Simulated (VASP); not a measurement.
# InGa3P4 (I-42m) in VASP: single point with PBE

Aim: the single point of InGa3P4 with PBE.

Program: VASP 6.6.1. These are calculated values, not measurements. Logs are shortened: lines on timing, memory, paths and dates and some standing lists are left out, and cuts for length are marked.

## (1) The cell of the first run

The structure is tetragonal, space group I-42m (No. 121). The conventional cell has a = 5.620 Å, b = 5.620 Å, c = 11.220 Å, α = 90.00°, β = 90.00°, γ = 90.00°. Within 3.4 Å of In (site symmetry -42m) lie 4 P at 2.55 Å. Ga (site symmetry -4) has 4 P at 2.40 Å within 3.2 Å. Within 3.1 Å of Ga (site symmetry -42m) lie 4 P at 2.38 Å. Within 3.1 Å of P (site symmetry m) lie 3 Ga at 2.38 to 2.40 Å and 1 In at 2.55 Å.

## (2) Single point, PBE

Contents of POSCAR:

```
InGa3P4
1.0
   -2.8102220470      2.8102220470      5.6101075972
    2.8102220470     -2.8102220470      5.6101075972
    2.8102220470      2.8102220470     -5.6101075972
In Ga P
1 3 4
Direct
    0.5000000000      0.5000000000      0.0000000000
    0.7500000000      0.2500000000      0.5000000000
    0.0000000000      0.0000000000      0.0000000000
    0.2500000000      0.7500000000      0.5000000000
    0.1067296833      0.6329642134      0.0000000000
    0.3670357866      0.3670357866      0.4737654699
    0.6329642134      0.1067296833      0.0000000000
    0.8932703167      0.8932703167      0.5262345301
```

Contents of INCAR.step1:

```
SYSTEM = InGa3P4
PREC = Accurate
ENCUT = 520
EDIFF = 1E-6
ISMEAR = 0
SIGMA = 0.02
LREAL = .FALSE.
LASPH = .TRUE.
NELM = 100
ALGO = Normal
ISIF = 2
LWAVE = .FALSE.
LCHARG = .TRUE.
GGA = PE
NBANDS = 46
```

Contents of KPOINTS.step1:

```
regular mesh
0
G
  8 8 8
  0 0 0
```

Contents of INCAR.step2:

```
SYSTEM = InGa3P4
PREC = Accurate
ENCUT = 520
EDIFF = 1E-6
ISMEAR = -5
SIGMA = 0.02
LREAL = .FALSE.
LASPH = .TRUE.
NELM = 100
ALGO = Normal
ISIF = 2
LWAVE = .FALSE.
LCHARG = .FALSE.
GGA = PE
LORBIT = 11
NEDOS = 1001
ICHARG = 11
```

Contents of KPOINTS.step2:

```
regular mesh
0
G
  12 12 12
  0 0 0
```

Potentials or basis: VASP PAW PBE potentials, release 64 (In_d, Ga_d, P).

Command:

```console
cat potpaw_PBE.64/In_d/POTCAR potpaw_PBE.64/Ga_d/POTCAR potpaw_PBE.64/P/POTCAR > POTCAR
cp INCAR.step1 INCAR
cp KPOINTS.step1 KPOINTS
mpirun -np 1 vasp_std > vasp.out
cp INCAR.step2 INCAR
cp KPOINTS.step2 KPOINTS
mpirun -np 1 vasp_std > vasp.out
```

OUTCAR:

```text
SYSTEM = InGa3P4
   PREC = Accurate
   ENCUT = 520
   EDIFF = 1E-6
   ISMEAR = -5
   LREAL = .FALSE.
   LASPH = .TRUE.
   NELM = 100
   ISIF = 2
   GGA = PE
   LORBIT = 11
   ICHARG = 11

 ion  position               nearest neighbor table
   1  0.500  0.500  0.000-   8 2.55   5 2.55   7 2.55   6 2.55
   2  0.750  0.250  0.500-   5 2.40   6 2.40   8 2.40   7 2.40
   3  0.000  0.000  0.000-   5 2.38   6 2.38   7 2.38   8 2.38
   4  0.250  0.750  0.500-   6 2.40   7 2.40   8 2.40   5 2.40
   5  0.107  0.633  0.000-   3 2.38   2 2.40   4 2.40   1 2.55
   6  0.367  0.367  0.474-   3 2.38   2 2.40   4 2.40   1 2.55
   7  0.633  0.107  0.000-   3 2.38   4 2.40   2 2.40   1 2.55
   8  0.893  0.893  0.526-   3 2.38   2 2.40   4 2.40   1 2.55

  LATTYP: Found a body centered tetragonal cell.
 ALAT       =     5.6204440940
 C/A-ratio  =     1.9963218220

  Lattice vectors:

 A1 = (  -2.8102220470,   2.8102220470,   5.6101075972)
 A2 = (   2.8102220470,  -2.8102220470,   5.6101075972)
 A3 = (   2.8102220470,   2.8102220470,  -5.6101075972)

Analysis of symmetry for initial positions (statically):
=====================================================================
 Subroutine PRICEL returns:
 Original cell was already a primitive cell.

 Routine SETGRP: Setting up the symmetry group for a
 body centered tetragonal supercell.

 Subroutine GETGRP returns: Found  8 space group operations
 (whereof  8 operations were pure point group operations)
 out of a pool of 16 trial point group operations.

The static configuration has the point symmetry D_2d.

Analysis of symmetry for dynamics (positions and initial velocities):
=====================================================================
 Subroutine PRICEL returns:
 Original cell was already a primitive cell.

 Routine SETGRP: Setting up the symmetry group for a
 body centered tetragonal supercell.

 Subroutine GETGRP returns: Found  8 space group operations
 (whereof  8 operations were pure point group operations)
 out of a pool of 16 trial point group operations.

The dynamic configuration has the point symmetry D_2d.

[... 122 lines left out ...]
   PSTRESS=    0.0 pullay stress
   NELECT =      72.0000    total number of electrons
   NUPDOWN=      -1.0000    fix difference up-down
   EMIN   =  10.00;   EMAX   =-10.00  energy-range for DOS
   EFERMI =   0.00;   METHOD = LEGACY
   ISMEAR =    -5;   SIGMA  =   0.02  broadening in eV -4-tet -1-fermi 0-gaus
   EFERMI_NEDOS =   21; number of points for ismear=-14 and -15
   IALGO  =     38    algorithm
   IMIX   =      4    mixing-type and parameters
     AMIX     =   0.40;   BMIX     =  1.00
     AMIX_MAG =   1.60;   BMIX_MAG =  1.00
  volume/ion in A,a.u.               =      22.15       149.49
  Fermi-wavevector in a.u.,A,eV,Ry     =   1.212499  2.291292 20.002668  1.470155
  Thomas-Fermi vector in A             =   2.347981
   LORBIT       =     11    0 simple, 1 ext, 2 COOP (PROOUT), +10 PAW based schemes
   GGA     = PE    functional components
   LHFCALC =     F    Hartree Fock is set to
   AEXX    =    0.0000 exact exchange contribution
   IVDW    =     0    specifies the selected vdW correction
   LEPSILON=     F    determine dielectric tensor
   LRPA    =     F    only Hartree local field effects (RPA)
 non-spin polarized calculation
 Fermi weights with tetrahedron method with Bloechl corrections
  energy-cutoff  :      520.00
  volume of cell :      177.22
 maximum number of plane-waves:      4821
 NGX is ok and might be reduce to    54

 number of electron      72.0000011 magnetization

 Free energy of the ion-electron system (eV)
  ---------------------------------------------------
  ext. energy  EPLUGINS =         0.00000000
  ---------------------------------------------------
  free energy    TOTEN  =       -35.68158858 eV

  energy without entropy =      -35.68158858  energy(sigma->0) =      -35.68158858

 E-fermi :   4.5133     XC(G=0):  -9.5429

 val. band max:        4.4969844356   @ k =   0.0000   0.0000   0.0000
 cond. band min:       5.6488600042   @ k =   0.0000   0.0000   0.0000
 fundamental gap:      1.1518755686
 Fermi energy:         4.5133480902

 k-point     1 :       0.0000    0.0000    0.0000
  band No.  band energies     occupation
      1     -10.1041      2.00000
      2     -10.0870      2.00000
      3     -10.0870      2.00000
      4     -10.0208      2.00000
      5     -10.0208      2.00000
      6      -9.9861      2.00000
[... 1093 lines left out ...]
     42       8.8219      0.00000
     43       9.4515      0.00000

 [... further k-points ...]

------------------------ aborting loop because EDIFF is reached ----------------------------------------

  FORCE on cell =-STRESS in cart. coord.  units (eV):
  Direction    XX          YY          ZZ          XY          YZ          ZX
  --------------------------------------------------------------------------------------
  -------------------------------------------------------------------------------------
  Total       -0.2256278     -0.2256278     -0.2325664      0.0000000      0.0000000      0.0000000
  in kB       -2.0398144     -2.0398144     -2.1025437      0.0000000      0.0000000      0.0000000
  external PRESSURE =      -2.0607242 kB  Pullay stress =       0.0000000 kB

 VOLUME and BASIS-vectors are now :
 -----------------------------------------------------------------------------
  energy-cutoff  :      520.00
  volume of cell :      177.22
      direct lattice vectors                 reciprocal lattice vectors
    -2.810222047  2.810222047  5.610107597     0.000000000  0.177921884  0.089124850
     2.810222047 -2.810222047  5.610107597     0.177921884  0.000000000  0.089124850
     2.810222047  2.810222047 -5.610107597     0.177921884  0.177921884  0.000000000

 POSITION                                       TOTAL-FORCE (eV/Angst)
 -----------------------------------------------------------------------------------
      0.00000      0.00000      5.61011         0.000000      0.000000      0.000000
      0.00000      2.81022      2.80505         0.000000      0.000000     -0.000000
      0.00000      0.00000      0.00000         0.000000      0.000000      0.000000
      2.81022      0.00000      2.80505         0.000000     -0.000000      0.000000
      1.47884     -1.47884      4.14976        -0.005283      0.005283      0.009495
      1.33139      1.33139      1.46035         0.005283      0.005283     -0.009495
     -1.47884      1.47884      4.14976         0.005283     -0.005283      0.009495
      1.47884      1.47884      7.07045        -0.005283     -0.005283     -0.009495
 -----------------------------------------------------------------------------------
    total drift:                                0.000190      0.000190     -0.000180

  FREE ENERGIE OF THE ION-ELECTRON SYSTEM (eV)
  ---------------------------------------------------
  free  energy   TOTEN  =       -35.6815885790 eV

  energy  without entropy=      -35.6815885790  energy(sigma->0) =      -35.68158858

 total charge

# of ion       s       p       d       tot
------------------------------------------
    1        0.831   0.768   9.894  11.493
    2        0.859   0.786  10.003  11.648
    3        0.860   0.814  10.008  11.681
    4        0.859   0.786  10.003  11.648
    5        1.026   1.494   0.000   2.520
    6        1.026   1.494   0.000   2.520
    7        1.026   1.494   0.000   2.520
    8        1.026   1.494   0.000   2.520
--------------------------------------------------
tot          7.514   9.128  39.909  56.551
```

OSZICAR.step1:

```text
N       E                     dE             d eps       ncg     rms          rms(c)
DAV:   1     0.663469715785E+03    0.66347E+03   -0.32872E+04  5880   0.217E+03
DAV:   2     0.750065970439E+02   -0.58846E+03   -0.56693E+03  5738   0.584E+02
DAV:   3    -0.295502932075E+02   -0.10456E+03   -0.10171E+03  6156   0.192E+02
DAV:   4    -0.366817470320E+02   -0.71315E+01   -0.70858E+01  7138   0.485E+01
DAV:   5    -0.368782447915E+02   -0.19650E+00   -0.19632E+00  7740   0.865E+00    0.930E+00
DAV:   6    -0.357657020521E+02    0.11125E+01   -0.22000E+00  7936   0.153E+01    0.558E+00
DAV:   7    -0.356838318256E+02    0.81870E-01   -0.96750E-01  7208   0.420E+00    0.212E+00
DAV:   8    -0.356850271984E+02   -0.11954E-02   -0.15814E-01  7268   0.388E+00    0.667E-01
DAV:   9    -0.356854084104E+02   -0.38121E-03   -0.33629E-02  7734   0.247E+00    0.332E-01
DAV:  10    -0.356850815674E+02    0.32684E-03   -0.52006E-03  7786   0.708E-01    0.248E-01
DAV:  11    -0.356853453546E+02   -0.26379E-03   -0.15022E-03  7250   0.225E-01    0.159E-01
DAV:  12    -0.356853299442E+02    0.15410E-04   -0.20062E-04  6316   0.890E-02    0.507E-02
DAV:  13    -0.356853309401E+02   -0.99585E-06   -0.10343E-05  7380   0.200E-02    0.717E-02
DAV:  14    -0.356853391510E+02   -0.82109E-05   -0.31763E-05  6018   0.419E-02    0.146E-02
DAV:  15    -0.356853389141E+02    0.23685E-06   -0.24650E-06  5774   0.204E-02
   1 F= -.35685339E+02 E0= -.35685339E+02  d E =-.320256E-13
```

It took 48 min on 1 thread of AMD EPYC 9755, shared host; peak memory 1.1 GiB.

Results:

- Valence electrons inside the program's atomic spheres: In 11.49; Ga 11.65, 11.68 (each value once); P 2.52

Caveat: spin-orbit coupling is left out, which moves the levels of the heavy elements.
